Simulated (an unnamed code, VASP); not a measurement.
**LiF: VASP beside the unnamed code**

```xyz
2
Lattice="0.0000 2.0140 2.0140 2.0140 0.0000 2.0140 2.0140 2.0140 0.0000" Properties=species:S:1:pos:R:3 pbc="T T T"
Li    0.0000    0.0000    0.0000
F     2.0140    2.0140    2.0140
```

Alike in both runs: task single point; functional PBE; k mesh 5 × 5 × 5; no spin polarisation.

|  | VASP | unnamed code |
| --- | --- | --- |
| version | VASP 6.6.1 | unnamed code |
| potentials or method | VASP PAW PBE potentials, release 64 (Li_sv, F), cutoff 750 eV | plane waves, PAW |
| occupations | gaussian, width 0.01 eV | fixed |
| valence electrons in the cell | 10 | 10 |

|  | VASP | unnamed code | unnamed code less VASP |
| --- | --- | --- | --- |
| gap on the k mesh at the Fermi level (eV) | 9.08 | 9.09 | +0.008 |

The k mesh is coarse, so the values compare programs but aren't converged.
